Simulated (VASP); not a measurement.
**ZnSe4: single point with PBE**

ZnSe4:

```
CELL_PARAMETERS angstrom
4.43729 -3.94534 0.00000
4.43729 3.94534 0.00000
0.00000 0.00000 3.74299
ATOMIC_POSITIONS crystal
Zn 0.00000 0.00000 0.00000
Se 0.80475 0.19525 0.50000
Se 0.19525 0.80475 0.50000
Se 0.37154 0.37154 0.00000
Se 0.62846 0.62846 0.00000
```

The cell was generated, and may not be a known phase.

| Property | Result |
| --- | --- |
| Program | VASP 6.6.1 |
| Task | single point |
| Functional | PBE |
| Potentials or basis | VASP PAW PBE potentials, release 64 (Zn, Se) |
| Cutoff | 500 eV |
| k mesh | 3 × 3 × 5 |
| Occupations | gaussian, width 0.2 eV |
| Spin | no spin polarisation |
| Dipole correction | no |
| Further INCAR settings | ALGO = Normal; EDIFF = 1e-06; NBANDS = 26 |

| Quantity | Value |
| --- | --- |
| Pressure | 0.3 GPa |
| Largest force | 0.030 eV/Å |
| Band gap on the k mesh | zero (bands 18 and 19 overlap by 1.19 eV) |

Forces in eV/Å, atoms in the order of the input:
```
Zn   0.000  0.000  0.000
Se   0.000  0.030  0.000
Se   0.000 -0.030  0.000
Se  -0.003  0.000  0.000
Se   0.003  0.000  0.000
```

Stress tensor (GPa, compression positive):
```
0.47 0.00 0.00
0.00 0.21 0.00
0.00 0.00 0.12
```

Levels at points of the mesh, in eV from the Fermi level:
```csv
k point,band 14,band 15,band 16,band 17,band 18,band 19,band 20,band 21,band 22,band 23
"(0.00, 0.00, 0.00)",-2.75,-2.63,-0.91,-0.13,0.72,0.76,1.05,2.64,2.71,5.44
```

Run time: 43 s on 1 thread of Intel(R) Xeon(R) Processor (Emerald Rapids) (shared host), peak memory 0.25 GiB.
